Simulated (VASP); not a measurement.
# CaO (P6_3/mmc) in VASP: further runs

Runs on CaO. Level: HSE06. Tasks: single point.

Everything below comes from runs of VASP 6.6.1. Logs are shortened: lines on timing, memory, paths and dates and some standing lists are left out, and cuts for length are marked.

**1. The cell of the first run**

Symmetry: P6_3/mmc, No. 194, hexagonal system. Conventional cell: a = 3.861 Å, b = 3.861 Å, c = 4.627 Å, α = 90.00°, β = 90.00°, γ = 120.00°. Ca (site symmetry -6m2) has 5 O at 2.23 to 2.31 Å within 2.9 Å. Within 2.9 Å of O (site symmetry -6m2) lie 5 Ca at 2.23 to 2.31 Å.

**2. Single point, HSE06 (strain -3.0%)**

Input file POSCAR:

```
CaO
1.0
    3.8614128569      0.0000000000      0.0000000000
   -1.9307064285      3.3440816286      0.0000000000
    0.0000000000      0.0000000000      4.6273307448
Ca O
2 2
Direct
    0.3333333333      0.6666666667     -0.0625000000
    0.6666666667      0.3333333333      0.4375000000
    0.3333333333      0.6666666667      0.4375000000
    0.6666666667      0.3333333333      0.9375000000
```

Input file INCAR.step1:

```
PREC     = Accurate       # precision mode
ENCUT    = 520            # plane-wave cutoff, eV
EDIFF    = 1E-5           # SCF threshold, eV
ISMEAR   = 0              # smearing method
SIGMA    = 0.01           # smearing width, eV
LREAL    = False          # projectors in reciprocal space
LASPH    = True           # aspherical terms in the spheres
NELM     = 80             # most SCF steps
ALGO     = Normal         # electronic algorithm
ISIF     = 2              # what is computed and relaxed
LWAVE    = True           # write WAVECAR
NBANDS   = 24             # bands
GGA      = PE             # functional
KPAR     = 4
```

Input file INCAR.step2:

```
PREC     = Accurate       # precision mode
ENCUT    = 520            # plane-wave cutoff, eV
EDIFF    = 1E-6           # SCF threshold, eV
ISMEAR   = 0              # smearing method
SIGMA    = 0.01           # smearing width, eV
LREAL    = False          # projectors in reciprocal space
LASPH    = True           # aspherical terms in the spheres
NELM     = 80             # most SCF steps
ALGO     = Normal         # electronic algorithm
ISIF     = 2              # what is computed and relaxed
LWAVE    = False          # write WAVECAR
LCHARG   = True           # write CHGCAR
GGA      = PE             # functional
LHFCALC  = True           # exact exchange
HFSCREEN = 0.2079         # screening, 1/A
PRECFOCK = Normal       
LVHAR    = True         
NBANDS   = 24             # bands
ISTART   = 1            
KPAR     = 4
```

Input file KPOINTS:

```
Automatic mesh
0
Gamma
  6 6 4
```

Potentials or basis: VASP PAW PBE potentials, release 64 (Ca_sv, O).

Run with:

```bash
> cat potpaw_PBE.64/Ca_sv/POTCAR potpaw_PBE.64/O/POTCAR > POTCAR
> cp INCAR.step1 INCAR
> mpirun -np 4 vasp_std > vasp.out
> cp INCAR.step2 INCAR
> mpirun -np 4 vasp_std > vasp.out
```

OUTCAR:

```text
PREC = Accurate
   ENCUT = 520
   EDIFF = 1E-6
   ISMEAR = 0
   LREAL = False
   LASPH = True
   NELM = 80
   ISIF = 2
   GGA = PE
   LHFCALC = True
   HFSCREEN = 0.2079
   PRECFOCK = Normal
   ISTART = 1

 ion  position               nearest neighbor table
   1  0.333  0.667  0.938-   4 2.23   4 2.23   4 2.23   3 2.31   3 2.31
   2  0.667  0.333  0.438-   3 2.23   3 2.23   3 2.23   4 2.31   4 2.31
   3  0.333  0.667  0.438-   2 2.23   2 2.23   2 2.23   1 2.31   1 2.31
   4  0.667  0.333  0.938-   1 2.23   1 2.23   1 2.23   2 2.31   2 2.31

  LATTYP: Found a hexagonal cell.
 ALAT       =     3.8614128569
 C/A-ratio  =     1.1983517216

  Lattice vectors:

 A1 = (   3.8614128569,   0.0000000000,   0.0000000000)
 A2 = (  -1.9307064285,   3.3440816286,   0.0000000000)
 A3 = (   0.0000000000,   0.0000000000,   4.6273307448)

Analysis of symmetry for initial positions (statically):
=====================================================================
 Subroutine PRICEL returns:
 Original cell was already a primitive cell.

 Routine SETGRP: Setting up the symmetry group for a
 hexagonal supercell.

 Subroutine GETGRP returns: Found 24 space group operations
 (whereof  6 operations were pure point group operations)
 out of a pool of 24 trial point group operations.

The static configuration has the point symmetry C_3v.
 The point group associated with its full space group is D_6h.

Analysis of symmetry for dynamics (positions and initial velocities):
=====================================================================
 Subroutine PRICEL returns:
 Original cell was already a primitive cell.

 Routine SETGRP: Setting up the symmetry group for a
 hexagonal supercell.

 Subroutine GETGRP returns: Found 24 space group operations
 (whereof  6 operations were pure point group operations)
 out of a pool of 24 trial point group operations.

The dynamic configuration has the point symmetry C_3v.
 The point group associated with its full space group is D_6h.

 Subroutine INISYM returns: Found 24 space group operations
 (whereof  6 operations are pure point group operations),
 and found     1 'primitive' translations

----------------------------------------------------------------------------------------

                                     Primitive cell

  volume of cell :      59.7522

  direct lattice vectors                    reciprocal lattice vectors
     3.861412857  0.000000000  0.000000000     0.258972567  0.149517881  0.000000000
    -1.930706428  3.344081629  0.000000000     0.000000000  0.299035763  0.000000000
     0.000000000  0.000000000  4.627330745     0.000000000  0.000000000  0.216107310

  length of vectors
     3.861412857  3.861412857  4.627330745     0.299035763  0.299035763  0.216107310

  position of ions in fractional coordinates (direct lattice)
     0.333333333  0.666666667  0.937500000
     0.666666667  0.333333333  0.437500000
     0.333333333  0.666666667  0.437500000
     0.666666667  0.333333333  0.937500000

  ion indices of the primitive-cell ions
   primitive index   ion index
                 1           1
                 2           2
                 3           3
                 4           4

----------------------------------------------------------------------------------------

 KPOINTS: Automatic mesh

Automatic generation of k-mesh.
 Grid dimensions read from file:
 generate k-points for:    6    6    4

 Generating k-lattice:

  Cartesian coordinates                     Fractional coordinates (reciprocal lattice)
     0.043162095  0.024919647  0.000000000     0.166666667  0.000000000  0.000000000
     0.000000000  0.049839294  0.000000000     0.000000000  0.166666667  0.000000000
     0.000000000  0.000000000  0.054026828     0.000000000  0.000000000  0.250000000

  Length of vectors
     0.049839294  0.049839294  0.054026828

  Shift w.r.t. Gamma in fractional coordinates (k-lattice)
     0.000000000  0.000000000  0.000000000

 Subroutine IBZKPT returns following result:
 ===========================================

 Found     21 irreducible k-points:

 Following reciprocal coordinates:
            Coordinates               Weight
  0.000000  0.000000  0.000000      1.000000
  0.166667  0.000000  0.000000      6.000000
  0.333333  0.000000  0.000000      6.000000
  0.500000  0.000000  0.000000      3.000000
  0.166667  0.166667  0.000000      6.000000
  0.333333  0.166667  0.000000     12.000000
[... 13 lines left out ...]
  0.333333  0.166667  0.500000     12.000000
  0.333333  0.333333  0.500000      2.000000
   k-points           NKPTS =     21   k-points in BZ     NKDIM =    144   number of bands    NBANDS=     24
   number of dos      NEDOS =    301   number of ions     NIONS =      4
   total plane-waves  NPLWV =  32400
   dimension x,y,z NGX =    30 NGY =   30 NGZ =   36
   dimension x,y,z NGXF=    60 NGYF=   60 NGZF=   72
   ions per type =               2   2
   NGX,Y,Z   is equivalent  to a cutoff of  12.92, 12.92, 12.93 a.u.
   NGXF,Y,Z  is equivalent  to a cutoff of  25.83, 25.83, 25.87 a.u.
 SYSTEM =  unknown system
   PREC   = accura    normal or accurate (medium, high low for compatibility)
   ISTART =      1    job   : 0-new  1-cont  2-samecut
   ICHARG =      0    charge: 1-file 2-atom 10-const
   ISPIN  =      1    spin polarized calculation?
   LNONCOLLINEAR =      F non collinear calculations
   LSORBIT =      F    spin-orbit coupling
   LASPH  =      T    aspherical Exc in radial PAW
   ENCUT  =  520.0 eV  38.22 Ry    6.18 a.u.   7.18  7.18  8.60*2*pi/ulx,y,z
   NELM   =     80;   NELMIN=  2; NELMDL=  0     # of ELM steps
   EDIFF  = 0.1E-05   stopping-criterion for ELM
   LREAL  =      F    real-space projection
   EDIFFG = 0.1E-04   stopping-criterion for IOM
   NSW    =      0    number of steps for IOM
   IBRION =     -1    ionic relax: 0-MD 1-quasi-New 2-CG
   NFREE  =      0    steps in history (QN), initial steepest desc. (CG)
   ISIF   =      2    stress and relaxation
   ISYM   =      3    0-nonsym 1-usesym 2-fastsym
   POTIM  = 0.5000    time-step for ionic-motion
   TEBEG  =    0.0;   TEEND  =   0.0 temperature during run
   PSTRESS=    0.0 pullay stress
   NELECT =      32.0000    total number of electrons
   NUPDOWN=      -1.0000    fix difference up-down
   EMIN   =  10.00;   EMAX   =-10.00  energy-range for DOS
   EFERMI =   0.00;   METHOD = LEGACY
   ISMEAR =     0;   SIGMA  =   0.01  broadening in eV -4-tet -1-fermi 0-gaus
   EFERMI_NEDOS =   21; number of points for ismear=-14 and -15
   IALGO  =     38    algorithm
   IMIX   =      1    mixing-type and parameters
     AMIX     =   0.40;   BMIX     =  1.00
     AMIX_MAG =   1.60;   BMIX_MAG =  1.00
  volume/ion in A,a.u.               =      14.94       100.81
  Fermi-wavevector in a.u.,A,eV,Ry     =   1.329455  2.512305 24.047621  1.767450
  Thomas-Fermi vector in A             =   2.458616
   LORBIT       =      0    0 simple, 1 ext, 2 COOP (PROOUT), +10 PAW based schemes
   GGA     = PE    functional components
   LHFCALC =     T    Hartree Fock is set to
   PRECFOCK=normal    Normal, Fast or Accurate (Low or Medium for compatibility)
   ENCUT4O =  -1.0   cutoff for four orbital integrals eV
   NKREDX  =     1    reduce k-point grid by
   NKREDY  =     1    reduce k-point grid by
   NKREDZ  =     1    reduce k-point grid by
   AEXX    =    0.2500 exact exchange contribution
   HFSCREEN=    0.2079 screening length (either q_TF or 0.3 A-1)
   HFSCREENC=   0.2079 screening length for correlation (either q_TF or 0.3 A-1)
   ENCUTFOCK=  -1.0 apply spherical cutoff to Coloumb kernel
   IVDW    =     0    specifies the selected vdW correction
   LEPSILON=     F    determine dielectric tensor
   LRPA    =     F    only Hartree local field effects (RPA)
 non-spin polarized calculation
 Gauss-broadening in eV      SIGMA  =   0.01
  energy-cutoff  :      520.00
  volume of cell :       59.75
 maximum number of plane-waves:      1626
 NGX is ok and might be reduce to    30

 number of electron      31.9999984 magnetization

 Free energy of the ion-electron system (eV)
  ---------------------------------------------------
  ext. energy  EPLUGINS =         0.00000000
  ---------------------------------------------------
  free energy    TOTEN  =       -29.22566802 eV

  energy without entropy =      -29.22566802  energy(sigma->0) =      -29.22566802

 E-fermi :   0.8809     XC(G=0):  -8.1102

 val. band max:        0.7936086954   @ k =   0.0000   0.0000   0.0000
 cond. band min:       5.7105439248   @ k =   0.0000   0.0000   0.0000
 fundamental gap:      4.9169352294
 Fermi energy:         0.8809340590

 k-point     1 :       0.0000    0.0000    0.0000
  band No.  band energies     occupation
      1     -38.9816      2.00000
      2     -38.7731      2.00000
      3     -19.0354      2.00000
      4     -18.6539      2.00000
      5     -18.6539      2.00000
      6     -18.3655      2.00000
[... 16 lines left out ...]
     23      11.9377      0.00000
     24      12.1496      0.00000

 k-point     2 :       0.1667    0.0000    0.0000
  band No.  band energies     occupation
      1     -38.9636      2.00000
      2     -38.7796      2.00000
      3     -18.9812      2.00000
      4     -18.9069      2.00000
      5     -18.6901      2.00000
      6     -18.6780      2.00000
[... 16 lines left out ...]
     23      11.5729      0.00000
     24      11.8934      0.00000

 k-point     3 :       0.3333    0.0000    0.0000
  band No.  band energies     occupation
      1     -38.9202      2.00000
      2     -38.7998      2.00000
      3     -19.3098      2.00000
      4     -19.1258      2.00000
      5     -18.8436      2.00000
      6     -18.7565      2.00000
[... 16 lines left out ...]
     23      11.6372      0.00000
     24      11.8572      0.00000

 k-point     4 :       0.5000    0.0000    0.0000
  band No.  band energies     occupation
      1     -38.8888      2.00000
      2     -38.8196      2.00000
      3     -19.4811      2.00000
      4     -19.3038      2.00000
      5     -18.7875      2.00000
      6     -18.7355      2.00000
[... 16 lines left out ...]
     23      12.0709      0.00000
     24      12.2974      0.00000

 k-point     5 :       0.1667    0.1667    0.0000
  band No.  band energies     occupation
      1     -38.9325      2.00000
      2     -38.7934      2.00000
      3     -19.1869      2.00000
      4     -19.0447      2.00000
      5     -18.8838      2.00000
      6     -18.7492      2.00000
[... 370 lines left out ...]
 k-point    19 :       0.1667    0.1667    0.5000
  band No.  band energies     occupation
      1     -38.8611      2.00000
      2     -38.8611      2.00000
      3     -19.6497      2.00000
      4     -19.6497      2.00000
      5     -18.5705      2.00000
      6     -18.5705      2.00000
[... 16 lines left out ...]
     23      11.6821      0.00000
     24      11.6821      0.00000

 k-point    20 :       0.3333    0.1667    0.5000
  band No.  band energies     occupation
      1     -38.8519      2.00000
      2     -38.8519      2.00000
      3     -19.8738      2.00000
      4     -19.8738      2.00000
      5     -18.6226      2.00000
      6     -18.6226      2.00000
[... 16 lines left out ...]
     23      12.1737      0.00000
     24      12.1737      0.00000

 k-point    21 :       0.3333    0.3333    0.5000
  band No.  band energies     occupation
      1     -38.8489      2.00000
      2     -38.8489      2.00000
      3     -19.9276      2.00000
      4     -19.9276      2.00000
      5     -18.6714      2.00000
      6     -18.6714      2.00000
[... 16 lines left out ...]
     23      12.2047      0.00000
     24      12.2047      0.00000

------------------------ aborting loop because EDIFF is reached ----------------------------------------

  FORCE on cell =-STRESS in cart. coord.  units (eV):
  Direction    XX          YY          ZZ          XY          YZ          ZX
  --------------------------------------------------------------------------------------
  -------------------------------------------------------------------------------------
  Total        4.0902418      4.0902418      4.5730387     -0.0000000      0.0000000     -0.0000000
  in kB      109.6745647    109.6745647    122.6201390     -0.0000000      0.0000000     -0.0000000
  external PRESSURE =     113.9897561 kB  Pullay stress =       0.0000000 kB

 VOLUME and BASIS-vectors are now :
 -----------------------------------------------------------------------------
  energy-cutoff  :      520.00
  volume of cell :       59.75
      direct lattice vectors                 reciprocal lattice vectors
     3.861412857  0.000000000  0.000000000     0.258972567  0.149517881  0.000000000
    -1.930706428  3.344081629  0.000000000     0.000000000  0.299035763  0.000000000
     0.000000000  0.000000000  4.627330745     0.000000000  0.000000000  0.216107310

 POSITION                                       TOTAL-FORCE (eV/Angst)
 -----------------------------------------------------------------------------------
     -0.00000      2.22939      4.33812        -0.000000      0.000000      0.000000
      1.93071      1.11469      2.02446         0.000000     -0.000000     -0.000000
     -0.00000      2.22939      2.02446        -0.000000      0.000000      0.000000
      1.93071      1.11469      4.33812        -0.000000     -0.000000      0.000000
 -----------------------------------------------------------------------------------
    total drift:                               -0.000012     -0.000000     -0.000002

  FREE ENERGIE OF THE ION-ELECTRON SYSTEM (eV)
  ---------------------------------------------------
  free  energy   TOTEN  =       -29.2256680217 eV

  energy  without entropy=      -29.2256680217  energy(sigma->0) =      -29.22566802
```

Wall time 19 min (4 MPI ranks of AMD EPYC 9R45 (Zen 5), shared host); peak memory 0.3 GiB.

Results:

- Free energy: -29.2257 eV
- Pressure: 11.4 GPa
- Band gap on the k mesh: 4.92 eV

Caveat: the cell differs from its parent crystal (strain -3.0%); the cell stands under pressure; the structure was generated, so it needn't be the stable form of CaO; the PAW data sets were made with another functional, which shifts forces and pressure a little.

[end of part 1 of 2]
